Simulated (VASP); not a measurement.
Input of a VASP 6.6.1 run:

File INCAR:

```
SYSTEM = PIr
  PREC = Accurate
  ENCUT = 520
  EDIFF = 1E-6
  ISMEAR = 0
  SIGMA = 0.05
  LREAL = .FALSE.
  LASPH = .TRUE.
  NELM = 100
  ALGO = Normal
  ISIF = 2
  LWAVE = .FALSE.
  LCHARG = .FALSE.
  GGA = PE
  NBANDS = 14
```

The input KPOINTS:

```
Automatic mesh
0
G
  12 12 12
  0 0 0
```

File POSCAR:

```
PIr
1.0
    0.0000000000      2.6258420330      2.6258420330
    2.6258420330      0.0000000000      2.6258420330
    2.6258420330      2.6258420330      0.0000000000
Ir P
1 1
Direct
   -0.0152332088      0.0152332088      0.0152332088
    0.2500000000      0.2500000000      0.2500000000
```

Potentials or basis: VASP PAW PBE potentials, release 64 (Ir, P).

Command:

```bash
$ cat potpaw_PBE.64/Ir/POTCAR potpaw_PBE.64/P/POTCAR > POTCAR
$ mpirun -np 1 vasp_std > vasp.out
```

What does it give for the largest force?

1.299 eV/Å.

What does it give for the pressure?

1.0 GPa.

Estimate the band gap on the k mesh.

zero (band 7 reaches 10.42 eV, above the bottom of band 8 at 6.17 eV).

Forces in eV/Å, atoms in the order of the input:
```
Ir  -1.299  0.000  0.000
P    1.299  0.000  0.000
```

Caveat: the cell differs from its parent crystal (atom 1 (Ir) moved 0.08 Å along x); spin-orbit coupling is left out, which moves the levels of the heavy elements; forces of over 1 eV/Å act on the atoms, so gaps and moduli don't describe the material at rest.

Cost: the PBE single point behind this (2 atoms in its input) needed 2.5 min of wall time on one MPI rank of AMD EPYC 7R13. The host was shared with other jobs, which can slow a run.
